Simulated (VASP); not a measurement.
# KTe2Ir (I4/mmm) in VASP: single point with PBE

Aim: the single point of KTe2Ir with PBE.

All numbers are computed with VASP 6.6.1; they aren't measurements. Logs are shortened: lines on timing, memory, paths and dates and some standing lists are left out, and cuts for length are marked.

### 1 The cell of the first run

The structure is tetragonal, space group I4/mmm (No. 139). The conventional cell has a = 4.890 Å, b = 4.890 Å, c = 8.851 Å, α = 90.00°, β = 90.00°, γ = 90.00°. Within 4.3 Å of K (site symmetry 4/mmm) lie 8 Te at 3.30 Å and 4 Ir at 3.46 Å. Within 4.3 Å of Te (site symmetry -4m2) lie 4 K at 3.30 Å and 4 Ir at 3.30 Å and 4 Te at 3.46 Å. Within 4.3 Å of Ir (site symmetry 4/mmm) lie 8 Te at 3.30 Å and 4 K at 3.46 Å.

### 2 Single point, PBE

The input, INCAR:

```
PREC = Accurate
ENCUT = 520
EDIFF = 1E-6
ISMEAR = 0
SIGMA = 0.1
LREAL = F
LASPH = T
NELM = 100
ALGO = Normal
ISIF = 2
LWAVE = F
LCHARG = F
GGA = PE
NBANDS = 23
```

The input, KPOINTS:

```
regular mesh
0
Gamma
  6 6 6
```

The input, POSCAR:

```
KTe2Ir
1.0
   -2.4451911000      2.4451911000      4.4253122700
    2.4451911000     -2.4451911000      4.4253122700
    2.4451911000      2.4451911000     -4.4253122700
K Te Ir
1 2 1
Direct
    0.5000000000      0.5000000000      0.0000000000
    0.7500000000      0.2500000000      0.5000000000
    0.2500000000      0.7500000000      0.5000000000
    0.0000000000      0.0000000000      0.0000000000
```

Potentials or basis: VASP PAW PBE potentials, release 64 (K_sv, Te, Ir).

The run is started by

```bash
$ cat potpaw_PBE.64/K_sv/POTCAR potpaw_PBE.64/Te/POTCAR potpaw_PBE.64/Ir/POTCAR > POTCAR
$ mpirun -np 1 vasp_std > vasp.out
```

OUTCAR:

```text
PREC = Accurate
   ENCUT = 520
   EDIFF = 1E-6
   ISMEAR = 0
   LREAL = F
   LASPH = T
   NELM = 100
   ISIF = 2
   GGA = PE

 ion  position               nearest neighbor table
   1  0.500  0.500  0.000-   3 3.30   2 3.30   3 3.30   2 3.30   2 3.30   3 3.30   2 3.30   3 3.30
                             4 3.46   4 3.46   4 3.46   4 3.46
   2  0.750  0.250  0.500-   1 3.30   4 3.30   1 3.30   4 3.30   1 3.30   4 3.30   1 3.30   4 3.30
                             3 3.46   3 3.46   3 3.46   3 3.46
   3  0.250  0.750  0.500-   4 3.30   1 3.30   4 3.30   1 3.30   1 3.30   4 3.30   1 3.30   4 3.30
                             2 3.46   2 3.46   2 3.46   2 3.46
   4  0.000  0.000  0.000-   2 3.30   3 3.30   2 3.30   3 3.30   2 3.30   3 3.30   2 3.30   3 3.30
                             1 3.46   1 3.46   1 3.46   1 3.46

  LATTYP: Found a body centered tetragonal cell.
 ALAT       =     4.8903822000
 C/A-ratio  =     1.8098022155

  Lattice vectors:

 A1 = (  -2.4451911000,   2.4451911000,   4.4253122700)
 A2 = (   2.4451911000,  -2.4451911000,   4.4253122700)
 A3 = (   2.4451911000,   2.4451911000,  -4.4253122700)

Analysis of symmetry for initial positions (statically):
=====================================================================
 Subroutine PRICEL returns:
 Original cell was already a primitive cell.

 Routine SETGRP: Setting up the symmetry group for a
 body centered tetragonal supercell.

 Subroutine GETGRP returns: Found 16 space group operations
 (whereof 16 operations were pure point group operations)
 out of a pool of 16 trial point group operations.

The static configuration has the point symmetry D_4h.

Analysis of symmetry for dynamics (positions and initial velocities):
=====================================================================
 Subroutine PRICEL returns:
 Original cell was already a primitive cell.

 Routine SETGRP: Setting up the symmetry group for a
 body centered tetragonal supercell.

 Subroutine GETGRP returns: Found 16 space group operations
 (whereof 16 operations were pure point group operations)
 out of a pool of 16 trial point group operations.

The dynamic configuration has the point symmetry D_4h.

 Subroutine INISYM returns: Found 16 space group operations
 (whereof 16 operations are pure point group operations),
 and found     1 'primitive' translations

----------------------------------------------------------------------------------------

                                     Primitive cell

  volume of cell :     105.8351

  direct lattice vectors                    reciprocal lattice vectors
    -2.445191100  2.445191100  4.425312270     0.000000000  0.204482995  0.112986377
     2.445191100 -2.445191100  4.425312270     0.204482995  0.000000000  0.112986377
     2.445191100  2.445191100 -4.425312270     0.204482995  0.204482995  0.000000000

  length of vectors
     5.616164859  5.616164859  5.616164859     0.233621953  0.233621953  0.289182625

  position of ions in fractional coordinates (direct lattice)
     0.500000000  0.500000000  0.000000000
     0.750000000  0.250000000  0.500000000
     0.250000000  0.750000000  0.500000000
     0.000000000  0.000000000  0.000000000

  ion indices of the primitive-cell ions
   primitive index   ion index
                 1           1
                 2           2
                 3           3
                 4           4

----------------------------------------------------------------------------------------

 KPOINTS: regular mesh

Automatic generation of k-mesh.
 Grid dimensions read from file:
 generate k-points for:    6    6    6

 Generating k-lattice:

  Cartesian coordinates                     Fractional coordinates (reciprocal lattice)
     0.000000000  0.034080499  0.018831063     0.166666667  0.000000000  0.000000000
     0.034080499  0.000000000  0.018831063     0.000000000  0.166666667  0.000000000
     0.034080499  0.034080499  0.000000000     0.000000000  0.000000000  0.166666667

  Length of vectors
     0.038936992  0.038936992  0.048197104

  Shift w.r.t. Gamma in fractional coordinates (k-lattice)
     0.000000000  0.000000000  0.000000000

 Subroutine IBZKPT returns following result:
 ===========================================

 Found     30 irreducible k-points:

 Following reciprocal coordinates:
            Coordinates               Weight
  0.000000  0.000000  0.000000      1.000000
  0.166667  0.000000  0.000000      8.000000
  0.333333  0.000000  0.000000      8.000000
  0.500000 -0.000000  0.000000      4.000000
  0.166667  0.166667  0.000000      8.000000
  0.333333  0.166667  0.000000     16.000000
[... 16 lines left out ...]
 -0.333333 -0.333333  0.166667      8.000000
 -0.166667 -0.333333  0.166667      8.000000
 [... further k-points ...]
   k-points           NKPTS =     30   k-points in BZ     NKDIM =     30   number of bands    NBANDS=     23
   number of dos      NEDOS =    301   number of ions     NIONS =      4
   total plane-waves  NPLWV =  74088
   dimension x,y,z NGX =    42 NGY =   42 NGZ =   42
   dimension x,y,z NGXF=    84 NGYF=   84 NGZF=   84
   ions per type =               1   2   1
   NGX,Y,Z   is equivalent  to a cutoff of  12.43, 12.43, 12.43 a.u.
   NGXF,Y,Z  is equivalent  to a cutoff of  24.87, 24.87, 24.87 a.u.
 SYSTEM =  unknown system
   PREC   = accura    normal or accurate (medium, high low for compatibility)
   ISTART =      0    job   : 0-new  1-cont  2-samecut
   ICHARG =      2    charge: 1-file 2-atom 10-const
   ISPIN  =      1    spin polarized calculation?
   LNONCOLLINEAR =      F non collinear calculations
   LSORBIT =      F    spin-orbit coupling
   LASPH  =      T    aspherical Exc in radial PAW
   ENCUT  =  520.0 eV  38.22 Ry    6.18 a.u.  10.44 10.44 10.44*2*pi/ulx,y,z
   NELM   =    100;   NELMIN=  2; NELMDL= -5     # of ELM steps
   EDIFF  = 0.1E-05   stopping-criterion for ELM
   LREAL  =      F    real-space projection
   EDIFFG = 0.1E-04   stopping-criterion for IOM
   NSW    =      0    number of steps for IOM
   IBRION =     -1    ionic relax: 0-MD 1-quasi-New 2-CG
   NFREE  =      0    steps in history (QN), initial steepest desc. (CG)
   ISIF   =      2    stress and relaxation
   ISYM   =      2    0-nonsym 1-usesym 2-fastsym
   POTIM  = 0.5000    time-step for ionic-motion
   TEBEG  =    0.0;   TEEND  =   0.0 temperature during run
   PSTRESS=    0.0 pullay stress
   NELECT =      30.0000    total number of electrons
   NUPDOWN=      -1.0000    fix difference up-down
   EMIN   =  10.00;   EMAX   =-10.00  energy-range for DOS
   EFERMI =   0.00;   METHOD = LEGACY
   ISMEAR =     0;   SIGMA  =   0.10  broadening in eV -4-tet -1-fermi 0-gaus
   EFERMI_NEDOS =   21; number of points for ismear=-14 and -15
   IALGO  =     38    algorithm
   IMIX   =      4    mixing-type and parameters
     AMIX     =   0.40;   BMIX     =  1.00
     AMIX_MAG =   1.60;   BMIX_MAG =  1.00
  volume/ion in A,a.u.               =      26.46       178.55
  Fermi-wavevector in a.u.,A,eV,Ry     =   1.075405  2.032221 15.735084  1.156496
  Thomas-Fermi vector in A             =   2.211261
   LORBIT       =      0    0 simple, 1 ext, 2 COOP (PROOUT), +10 PAW based schemes
   GGA     = PE    functional components
   LHFCALC =     F    Hartree Fock is set to
   AEXX    =    0.0000 exact exchange contribution
   IVDW    =     0    specifies the selected vdW correction
   LEPSILON=     F    determine dielectric tensor
   LRPA    =     F    only Hartree local field effects (RPA)
 non-spin polarized calculation
 Gauss-broadening in eV      SIGMA  =   0.10
  energy-cutoff  :      520.00
  volume of cell :      105.84
 maximum number of plane-waves:      2873
 NGX is ok and might be reduce to    42
   NGX = 21   NGY = 21   NGZ = 21

 number of electron      29.9999999 magnetization

 Free energy of the ion-electron system (eV)
  ---------------------------------------------------
  ext. energy  EPLUGINS =         0.00000000
  ---------------------------------------------------
  free energy    TOTEN  =       -14.17221640 eV

  energy without entropy =      -14.15601835  energy(sigma->0) =      -14.16411738

 E-fermi :   5.6125     XC(G=0):  -9.9921

 val. band max:        5.5746598201   @ k =  -0.3333   0.3333   0.3333
 cond. band min:       5.6141574693   @ k =  -0.3333   0.5000   0.1667
 fundamental gap:      0.0394976492
 Fermi energy:         5.6124910345

 k-point     1 :       0.0000    0.0000    0.0000
  band No.  band energies     occupation
      1     -24.3875      2.00000
      2      -8.1039      2.00000
      3      -7.9551      2.00000
      4      -7.9551      2.00000
      5      -6.9378      2.00000
      6      -4.3213      2.00000
[... 15 lines left out ...]
     22      10.6934      0.00000
     23      11.1621      0.00000

 k-point     2 :       0.1667    0.0000    0.0000
  band No.  band energies     occupation
      1     -24.3868      2.00000
      2      -8.1488      2.00000
      3      -8.0060      2.00000
      4      -7.9579      2.00000
      5      -6.6974      2.00000
      6      -4.5647      2.00000
[... 15 lines left out ...]
     22      11.3907      0.00000
     23      11.8730      0.00000

 k-point     3 :       0.3333    0.0000    0.0000
  band No.  band energies     occupation
      1     -24.3854      2.00000
      2      -8.2351      2.00000
      3      -8.0460      2.00000
      4      -7.9636      2.00000
      5      -6.1991      2.00000
      6      -5.0719      2.00000
[... 15 lines left out ...]
     22      12.1739      0.00000
     23      13.0427      0.00000

 k-point     4 :       0.5000   -0.0000    0.0000
  band No.  band energies     occupation
      1     -24.3847      2.00000
      2      -8.2687      2.00000
      3      -8.0578      2.00000
      4      -7.9664      2.00000
      5      -5.7729      2.00000
      6      -5.4963      2.00000
[... 15 lines left out ...]
     22      11.9082      0.00000
     23      13.3656      0.00000

 k-point     5 :       0.1667    0.1667    0.0000
  band No.  band energies     occupation
      1     -24.3860      2.00000
      2      -8.2214      2.00000
      3      -8.0072      2.00000
      4      -7.9842      2.00000
      5      -6.4293      2.00000
      6      -4.7538      2.00000
[... 15 lines left out ...]
     22      11.2533      0.00000
     23      12.8484      0.00000

 k-point     6 :       0.3333    0.1667    0.0000
  band No.  band energies     occupation
      1     -24.3848      2.00000
      2      -8.2525      2.00000
      3      -8.0463      2.00000
      4      -7.9999      2.00000
      5      -6.0083      2.00000
      6      -5.1316      2.00000
[... 15 lines left out ...]
     22      11.7374      0.00000
     23      12.3434      0.00000

 k-point     7 :       0.5000    0.1667   -0.0000
  band No.  band energies     occupation
      1     -24.3843      2.00000
      2      -8.2312      2.00000
      3      -8.0767      2.00000
      4      -7.9966      2.00000
      5      -5.6834      2.00000
      6      -5.4988      2.00000
[... 353 lines left out ...]
     22      12.7229      0.00000
     23      12.8712      0.00000

 k-point    21 :      -0.3333    0.5000    0.1667
  band No.  band energies     occupation
      1     -24.3844      2.00000
      2      -8.2830      2.00000
      3      -8.0853      2.00000
      4      -7.9938      2.00000
      5      -5.8619      2.00000
      6      -5.1394      2.00000
[... 15 lines left out ...]
     22      12.1939      0.00000
     23      12.5160      0.00000

 k-point    22 :      -0.1667    0.5000    0.1667
  band No.  band energies     occupation
      1     -24.3849      2.00000
      2      -8.3048      2.00000
      3      -8.0596      2.00000
      4      -7.9685      2.00000
      5      -5.9861      2.00000
      6      -5.1167      2.00000
[... 15 lines left out ...]
     22      11.8817      0.00000
     23      12.8907      0.00000

 k-point    23 :      -0.3333   -0.3333    0.1667
  band No.  band energies     occupation
      1     -24.3852      2.00000
      2      -8.3452      2.00000
      3      -8.0117      2.00000
      4      -7.9930      2.00000
      5      -6.1339      2.00000
      6      -4.8064      2.00000
[... 15 lines left out ...]
     22      11.8844      0.00000
     23      12.0254      0.00000

 k-point    24 :      -0.1667   -0.3333    0.1667
  band No.  band energies     occupation
      1     -24.3860      2.00000
      2      -8.3119      2.00000
      3      -7.9963      2.00000
      4      -7.9654      2.00000
      5      -6.3821      2.00000
      6      -4.6466      2.00000
[... 15 lines left out ...]
     22      11.9191      0.00000
     23      12.0002      0.00000

 [... further k-points ...]
[... 5 lines left out ...]
  --------------------------------------------------------------------------------------
  -------------------------------------------------------------------------------------
  Total       -0.6650956     -0.6650956     -5.9214514      0.0000000      0.0000000      0.0000000
  in kB      -10.0685087    -10.0685087    -89.6415228      0.0000000      0.0000000      0.0000000
  external PRESSURE =     -36.5928467 kB  Pullay stress =       0.0000000 kB

 VOLUME and BASIS-vectors are now :
 -----------------------------------------------------------------------------
  energy-cutoff  :      520.00
  volume of cell :      105.84
      direct lattice vectors                 reciprocal lattice vectors
    -2.445191100  2.445191100  4.425312270     0.000000000  0.204482995  0.112986377
     2.445191100 -2.445191100  4.425312270     0.204482995  0.000000000  0.112986377
     2.445191100  2.445191100 -4.425312270     0.204482995  0.204482995  0.000000000

 POSITION                                       TOTAL-FORCE (eV/Angst)
 -----------------------------------------------------------------------------------
      0.00000      0.00000      4.42531        -0.000000      0.000000     -0.000000
      0.00000      2.44519      2.21266         0.000000      0.000000     -0.000000
      2.44519      0.00000      2.21266         0.000000     -0.000000      0.000000
      0.00000      0.00000      0.00000        -0.000000      0.000000     -0.000000
 -----------------------------------------------------------------------------------
    total drift:                               -0.000000     -0.000000      0.000000

  FREE ENERGIE OF THE ION-ELECTRON SYSTEM (eV)
  ---------------------------------------------------
  free  energy   TOTEN  =       -14.1722164012 eV

  energy  without entropy=      -14.1560183517  energy(sigma->0) =      -14.16411738
```

Run time: 90 s. Hardware: 1 thread of Intel Xeon 6975P-C, shared host; peak memory 0.31 GiB.

Results:

```
Free energy            : -14.1722 eV
Pressure               : -3.7 GPa
Band gap on the k mesh : zero (band 15 reaches 6.26 eV, above the bottom of band 16 at 5.25 eV)
```

Caveat: spin-orbit coupling is left out, which moves the levels of the heavy elements.
